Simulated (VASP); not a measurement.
The system is Si3Sn2.

```
CELL_PARAMETERS angstrom
4.59131 0.00000 0.00000
-2.29566 3.97619 0.00000
0.00000 0.00000 5.94989
ATOMIC_POSITIONS crystal
Si 0.54439 0.00000 0.00000
Si 0.00000 0.54439 0.00000
Si 0.45561 0.45561 0.00000
Sn 0.00000 0.00000 0.50000
Sn 0.00000 0.00000 0.00000
```

The cell was generated, and may not be a known phase.

- Program: VASP 6.6.1
- Task: relaxation of cell and atoms
- Functional: PBE
- Potentials or basis: VASP PAW PBE potentials, release 64 (Si, Sn_d)
- Cutoff: 500 eV
- k mesh: 4 × 4 × 3
- Occupations: gaussian, width 0.2 eV
- Spin: no spin polarisation

At the start: pressure 43.9 GPa; volume 21.72 Å³/atom.

Task: How do energy, volume and symmetry change on relaxing?

Result: Over 3 steps the energy falls by 1467.8 meV/atom and the volume is 31.59 Å³/atom (+45.4 %); space group P-62m (No. 189, to 0.1 Å) before, P6/mmm (No. 191, to 0.1 Å).

Step by step:
```csv
step,energy change (eV),largest force (eV/Å),pressure (GPa),volume (Å³)
1,0.0000,6.2839,43.90,108.62
2,-4.8392,0.1092,-5.71,222.96
3,-7.3391,0.0289,0.16,157.96
```

Final structure:
```cif
data_structure
_symmetry_space_group_name_H-M 'P 1'
_symmetry_Int_Tables_number 1
_cell_length_a 5.5244
_cell_length_b 5.5244
_cell_length_c 5.9763
_cell_angle_alpha 90.000
_cell_angle_beta 90.000
_cell_angle_gamma 120.000
_cell_volume 157.96
loop_
_atom_site_label
_atom_site_type_symbol
_atom_site_fract_x
_atom_site_fract_y
_atom_site_fract_z
_atom_site_occupancy
Si1 Si 0.50258 0.00000 0.00000 1
Si2 Si 0.00000 0.50258 0.00000 1
Si3 Si 0.49742 0.49742 0.00000 1
Sn1 Sn 0.00000 0.00000 0.50000 1
Sn2 Sn 0.00000 0.00000 0.00000 1
```

Caveat: the k points lie up to 0.35 Å⁻¹ apart in the final cell, too coarse for converged energies and pressures of a metal; the volume moved by over 15 % at a fixed basis, so the end points are rough.

Run time: the PBE cell relaxation behind this (5 atoms in its input) took 94 s of wall time on one MPI rank of Intel Xeon 8481C. Launch command: `mpirun -np 1 vasp_std > vasp.out`. The host was shared, so the time is rough.
